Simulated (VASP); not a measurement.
# PbCl4 in VASP: notebook

PbCl4 is run at these levels: PBE; tasks: single point.

Program: VASP 6.6.1. These are calculated values, not measurements. Logs are shortened: lines on timing, memory, paths and dates and some standing lists are left out, and cuts for length are marked.

### Step 1. The cell of the first run

The cell holds a molecule in a box, 5 atoms: a = 12.930 Å, b = 12.930 Å, c = 11.800 Å, α = 90.00°, β = 90.00°, γ = 90.00°.

### Step 2. Single point, PBE

The input, INCAR:

```
ALGO = Normal
EDIFF = 1E-6
ENCUT = 520
GGA = PE
ISIF = 2
ISMEAR = 0
LASPH = True
LCHARG = True
LELF = True
LREAL = False
LVHAR = True
LWAVE = False
NBANDS = 29
NELM = 80
PREC = Accurate
SIGMA = 0.01
```

The input, KPOINTS:

```
k-points
0
Gamma
  1 1 1
```

The input, POSCAR:

```
PbCl4
1.0
   12.9300000000      0.0000000000      0.0000000000
    0.0000000000     12.9300000000      0.0000000000
    0.0000000000      0.0000000000     11.8000000000
Pb Cl
1 4
Direct
    0.5000100500      0.5000100500      0.5000415300
    0.6519922700      0.5000100500      0.6187271200
    0.5000100500      0.6519922700      0.3813559300
    0.3480278400      0.5000100500      0.6187271200
    0.5000100500      0.3480278400      0.3813559300
```

Potentials or basis: VASP PAW PBE potentials, release 64 (Pb_d, Cl).

Launch:

```sh
$ cat potpaw_PBE.64/Pb_d/POTCAR potpaw_PBE.64/Cl/POTCAR > POTCAR
$ mpirun -np 1 vasp_gam > vasp.out
```

OUTCAR:

```text
EDIFF = 1E-6
   ENCUT = 520
   GGA = PE
   ISIF = 2
   ISMEAR = 0
   LASPH = True
   LREAL = False
   NELM = 80
   PREC = Accurate

 ion  position               nearest neighbor table
   1  0.500  0.500  0.500-   4 2.41   5 2.41   2 2.41   3 2.41
   2  0.652  0.500  0.619-   1 2.41
   3  0.500  0.652  0.381-   1 2.41
   4  0.348  0.500  0.619-   1 2.41
   5  0.500  0.348  0.381-   1 2.41

  LATTYP: Found a simple tetragonal cell.
 ALAT       =    12.9300000000
 C/A-ratio  =     0.9126063418

  Lattice vectors:

 A1 = (  12.9300000000,   0.0000000000,   0.0000000000)
 A2 = (   0.0000000000,  12.9300000000,   0.0000000000)
 A3 = (   0.0000000000,   0.0000000000,  11.8000000000)

Analysis of symmetry for initial positions (statically):
=====================================================================
 Subroutine PRICEL returns:
 Original cell was already a primitive cell.

 Routine SETGRP: Setting up the symmetry group for a
 simple tetragonal supercell.

 Subroutine GETGRP returns: Found  8 space group operations
 (whereof  1 operations were pure point group operations)
 out of a pool of 16 trial point group operations.

The static configuration has the point symmetry C_1 .
 The point group associated with its full space group is D_2d.

Analysis of symmetry for dynamics (positions and initial velocities):
=====================================================================
 Subroutine PRICEL returns:
 Original cell was already a primitive cell.

 Routine SETGRP: Setting up the symmetry group for a
 simple tetragonal supercell.

 Subroutine GETGRP returns: Found  8 space group operations
 (whereof  1 operations were pure point group operations)
 out of a pool of 16 trial point group operations.

The dynamic configuration has the point symmetry C_1 .
 The point group associated with its full space group is D_2d.

 Subroutine INISYM returns: Found  8 space group operations
 (whereof  1 operations are pure point group operations),
 and found     1 'primitive' translations

----------------------------------------------------------------------------------------

                                     Primitive cell

  volume of cell :    1972.7818

  direct lattice vectors                    reciprocal lattice vectors
    12.930000000  0.000000000  0.000000000     0.077339520  0.000000000  0.000000000
     0.000000000 12.930000000  0.000000000     0.000000000  0.077339520  0.000000000
     0.000000000  0.000000000 11.800000000     0.000000000  0.000000000  0.084745763

  length of vectors
    12.930000000 12.930000000 11.800000000     0.077339520  0.077339520  0.084745763

  position of ions in fractional coordinates (direct lattice)
     0.500010050  0.500010050  0.500041530
     0.651992270  0.500010050  0.618727120
     0.500010050  0.651992270  0.381355930
     0.348027840  0.500010050  0.618727120
     0.500010050  0.348027840  0.381355930

  ion indices of the primitive-cell ions
   primitive index   ion index
                 1           1
                 2           2
                 3           3
                 4           4
                 5           5

----------------------------------------------------------------------------------------

 KPOINTS: k-points

Automatic generation of k-mesh.
 Grid dimensions read from file:
 generate k-points for:    1    1    1

 Generating k-lattice:

  Cartesian coordinates                     Fractional coordinates (reciprocal lattice)
     0.077339520  0.000000000  0.000000000     1.000000000  0.000000000  0.000000000
     0.000000000  0.077339520  0.000000000     0.000000000  1.000000000  0.000000000
     0.000000000  0.000000000  0.084745763     0.000000000  0.000000000  1.000000000

  Length of vectors
     0.077339520  0.077339520  0.084745763

  Shift w.r.t. Gamma in fractional coordinates (k-lattice)
     0.000000000  0.000000000  0.000000000

 Subroutine IBZKPT returns following result:
 ===========================================

 Found      1 irreducible k-points:

 Following reciprocal coordinates:
            Coordinates               Weight
  0.000000  0.000000  0.000000      1.000000
   k-points           NKPTS =      1   k-points in BZ     NKDIM =      1   number of bands    NBANDS=     29
   number of dos      NEDOS =    301   number of ions     NIONS =      5
   total plane-waves  NPLWV = 829440
   dimension x,y,z NGX =    96 NGY =   96 NGZ =   90
   dimension x,y,z NGXF=   192 NGYF=  192 NGZF=  180
   ions per type =               1   4
   NGX,Y,Z   is equivalent  to a cutoff of  12.34, 12.34, 12.68 a.u.
   NGXF,Y,Z  is equivalent  to a cutoff of  24.69, 24.69, 25.36 a.u.
 SYSTEM =  unknown system
   PREC   = accura    normal or accurate (medium, high low for compatibility)
   ISTART =      0    job   : 0-new  1-cont  2-samecut
   ICHARG =      2    charge: 1-file 2-atom 10-const
   ISPIN  =      1    spin polarized calculation?
   LNONCOLLINEAR =      F non collinear calculations
   LSORBIT =      F    spin-orbit coupling
   LASPH  =      T    aspherical Exc in radial PAW
   ENCUT  =  520.0 eV  38.22 Ry    6.18 a.u.  24.04 24.04 21.94*2*pi/ulx,y,z
   NELM   =     80;   NELMIN=  2; NELMDL= -5     # of ELM steps
   EDIFF  = 0.1E-05   stopping-criterion for ELM
   LREAL  =      F    real-space projection
   EDIFFG = 0.1E-04   stopping-criterion for IOM
   NSW    =      0    number of steps for IOM
   IBRION =     -1    ionic relax: 0-MD 1-quasi-New 2-CG
   NFREE  =      0    steps in history (QN), initial steepest desc. (CG)
   ISIF   =      2    stress and relaxation
   ISYM   =      2    0-nonsym 1-usesym 2-fastsym
   POTIM  = 0.5000    time-step for ionic-motion
   TEBEG  =    0.0;   TEEND  =   0.0 temperature during run
   PSTRESS=    0.0 pullay stress
   NELECT =      42.0000    total number of electrons
   NUPDOWN=      -1.0000    fix difference up-down
   EMIN   =  10.00;   EMAX   =-10.00  energy-range for DOS
   EFERMI =   0.00;   METHOD = LEGACY
   ISMEAR =     0;   SIGMA  =   0.01  broadening in eV -4-tet -1-fermi 0-gaus
   EFERMI_NEDOS =   21; number of points for ismear=-14 and -15
   IALGO  =     38    algorithm
   IMIX   =      4    mixing-type and parameters
     AMIX     =   0.40;   BMIX     =  1.00
     AMIX_MAG =   1.60;   BMIX_MAG =  1.00
  volume/ion in A,a.u.               =     394.56      2662.60
  Fermi-wavevector in a.u.,A,eV,Ry     =   0.453731  0.857427  2.801053  0.205872
  Thomas-Fermi vector in A             =   1.436326
   LORBIT       =      0    0 simple, 1 ext, 2 COOP (PROOUT), +10 PAW based schemes
   GGA     = PE    functional components
   LHFCALC =     F    Hartree Fock is set to
   AEXX    =    0.0000 exact exchange contribution
   IVDW    =     0    specifies the selected vdW correction
   LEPSILON=     F    determine dielectric tensor
   LRPA    =     F    only Hartree local field effects (RPA)
 non-spin polarized calculation
 Gauss-broadening in eV      SIGMA  =   0.01
  energy-cutoff  :      520.00
  volume of cell :     1972.78
 maximum number of plane-waves:     26494
   NGX = 49   NGY = 49   NGZ = 43

 number of electron      42.0000009 magnetization

 Free energy of the ion-electron system (eV)
  ---------------------------------------------------
  ext. energy  EPLUGINS =         0.00000000
  ---------------------------------------------------
  free energy    TOTEN  =       -13.94256746 eV

  energy without entropy =      -13.94256746  energy(sigma->0) =      -13.94256746

 E-fermi :  -7.6724     XC(G=0):  -1.0975

 val. band max:       -7.7524812133   @ k =   0.0000   0.0000   0.0000
 cond. band min:      -5.2016198598   @ k =   0.0000   0.0000   0.0000
 fundamental gap:      2.5508613535
 Fermi energy:        -7.6723583567

 k-point     1 :       0.0000    0.0000    0.0000
  band No.  band energies     occupation
      1     -23.2616      2.00000
      2     -23.2616      2.00000
      3     -23.2579      2.00000
      4     -22.8797      2.00000
      5     -22.8780      2.00000
      6     -20.8832      2.00000
[... 21 lines left out ...]
     28       0.9413      0.00000
     29       0.9484      0.00000

------------------------ aborting loop because EDIFF is reached ----------------------------------------

  FORCE on cell =-STRESS in cart. coord.  units (eV):
  Direction    XX          YY          ZZ          XY          YZ          ZX
  --------------------------------------------------------------------------------------
  -------------------------------------------------------------------------------------
  Total        0.0002343      0.0002343     -0.0404323      0.0000000      0.0000000      0.0000000
  in kB        0.0001903      0.0001903     -0.0328367      0.0000000      0.0000000      0.0000000
  external PRESSURE =      -0.0108187 kB  Pullay stress =       0.0000000 kB

 VOLUME and BASIS-vectors are now :
 -----------------------------------------------------------------------------
  energy-cutoff  :      520.00
  volume of cell :     1972.78
      direct lattice vectors                 reciprocal lattice vectors
    12.930000000  0.000000000  0.000000000     0.077339520  0.000000000  0.000000000
     0.000000000 12.930000000  0.000000000     0.000000000  0.077339520  0.000000000
     0.000000000  0.000000000 11.800000000     0.000000000  0.000000000  0.084745763

 POSITION                                       TOTAL-FORCE (eV/Angst)
 -----------------------------------------------------------------------------------
      6.46513      6.46513      5.90049         0.000000      0.000000      0.000000
      8.43026      6.46513      7.30098         0.015268      0.000000      0.003592
      6.46513      8.43026      4.50000         0.000000      0.015268     -0.003592
      4.50000      6.46513      7.30098        -0.015268      0.000000      0.003592
      6.46513      4.50000      4.50000         0.000000     -0.015268     -0.003592
 -----------------------------------------------------------------------------------
    total drift:                               -0.000127     -0.000127      0.000257

  FREE ENERGIE OF THE ION-ELECTRON SYSTEM (eV)
  ---------------------------------------------------
  free  energy   TOTEN  =       -13.9425674605 eV

  energy  without entropy=      -13.9425674605  energy(sigma->0) =      -13.94256746
```

Wall time 2.6 min (1 thread of Intel Xeon Platinum 8259CL at 2.50GHz (Skylake/Cascade Lake), shared host); peak memory 1.3 GiB.

What came out:

```
Free energy                     : -13.9426 eV
Largest force                   : 0.016 eV/Å
Gap between the frontier levels : 2.55 eV
```

Forces on the atoms (eV/Å):
```
Pb   0.000  0.000  0.000
Cl   0.015  0.000  0.004
Cl   0.000  0.015 -0.004
Cl  -0.015  0.000  0.004
Cl   0.000 -0.015 -0.004
```

Caveat: spin-orbit coupling is left out, which moves the levels of the heavy elements.

### Step 3. Single point, PBE, non-collinear spin, zero start, spin-orbit coupling

The input, INCAR:

```
SYSTEM = PbCl4
  ALGO = Normal
  EDIFF = 1E-7
  ENCUT = 520
  GGA = PE
  GGA_COMPAT = .FALSE.
  ISIF = 2
  ISMEAR = 0
  LASPH = .TRUE.
  LCHARG = .FALSE.
  LNONCOLLINEAR = .TRUE.
  LORBIT = 11
  LORBMOM = .TRUE.
  LREAL = .FALSE.
  LSORBIT = .TRUE.
  LWAVE = .FALSE.
  MAGMOM = 0 0 0 0 0 0 0 0 0 0 0 0 0 0 0
  NBANDS = 57
  NELM = 150
  PREC = Accurate
  SIGMA = 0.01
```

The input, KPOINTS:

```
k-points
0
G
  1 1 1
  0 0 0
```

POSCAR is that of step 2.

Potentials or basis: VASP PAW PBE potentials, release 64 (Pb_d, Cl).

Launch:

```sh
$ cat potpaw_PBE.64/Pb_d/POTCAR potpaw_PBE.64/Cl/POTCAR > POTCAR
$ mpirun -np 1 vasp_ncl > vasp.out
```

It took 17 min on 1 thread of Intel Xeon Platinum 8259CL at 2.50GHz (Skylake/Cascade Lake), shared host; peak memory 4.2 GiB.

The run converged. Its results:

| Item | Value |
| --- | --- |
| Free energy | -14.3616 eV |
| Largest force | 0.024 eV/Å |
| Net moment | 0.00 μB per cell |
| Valence electrons inside the program's atomic spheres | Pb 11.92; Cl 5.07 |

Forces in eV/Å, atoms in the order of the input:
```
Pb   0.000  0.000  0.000
Cl  -0.015  0.000 -0.018
Cl   0.000 -0.015  0.018
Cl   0.015  0.000 -0.018
Cl   0.000  0.015  0.018
```

Moments on the atoms (μB; x, y, z):
```
Pb  0.00 0.00 0.00
Cl  0.00 0.00 0.00
Cl  0.00 0.00 0.00
Cl  0.00 0.00 0.00
Cl  0.00 0.00 0.00
```
